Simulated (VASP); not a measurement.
Write the native input for VASP 6.6.1 that does the following.

* Task: single point
* Functional: PBEsol
* Potentials or basis: VASP PAW PBE potentials, release 64 (Al)
* Cutoff: 500 eV
* k mesh: 15 × 15 × 8
* Occupations: fermi-dirac, width 0.08 eV
* Spin: no spin polarisation
* Dipole correction: no
* Further INCAR settings: ALGO = Normal; EDIFF = 1e-06; NBANDS = 10

The structure of Al lies in POSCAR:

```
Al
1.0
    2.8515057940      0.0000000000      0.0000000000
   -1.4257528970      2.4694764567      0.0000000000
    0.0000000000      0.0000000000      4.7107584750
Al
2
Direct
    0.3333333333      0.6666666667      0.2500000000
    0.6666666667      0.3333333333      0.7500000000
```

This isn't the form of Al at room conditions, which is fcc.

The input as run:

INCAR

```
  ALGO = Normal
  EDIFF = 1E-6
  ENCUT = 500
  GGA = PS
  GGA_COMPAT = F
  ISIF = 2
  ISMEAR = -1
  LASPH = T
  LCHARG = F
  LREAL = F
  LWAVE = F
  NBANDS = 10
  NELM = 120
  PREC = Accurate
  SIGMA = 0.08
```

KPOINTS

```
k-points
0
Gamma
  15 15 8
```

Potentials or basis: VASP PAW PBE potentials, release 64 (Al).

The run is started by

```bash
$ cat potpaw_PBE.64/Al/POTCAR > POTCAR
$ mpirun -np 1 vasp_std > vasp.out
```

Results of the run:

```yaml
Pressure: -1.1 GPa
Band_gap_on_the_k_mesh: zero (bands 3 and 4 overlap by 7.21 eV)
```

Caveat: the PAW data sets were made with another functional, which shifts forces and pressure a little.

It took 20 s on 1 thread of Intel Xeon 8481C (shared host), peak memory 0.17 GiB.
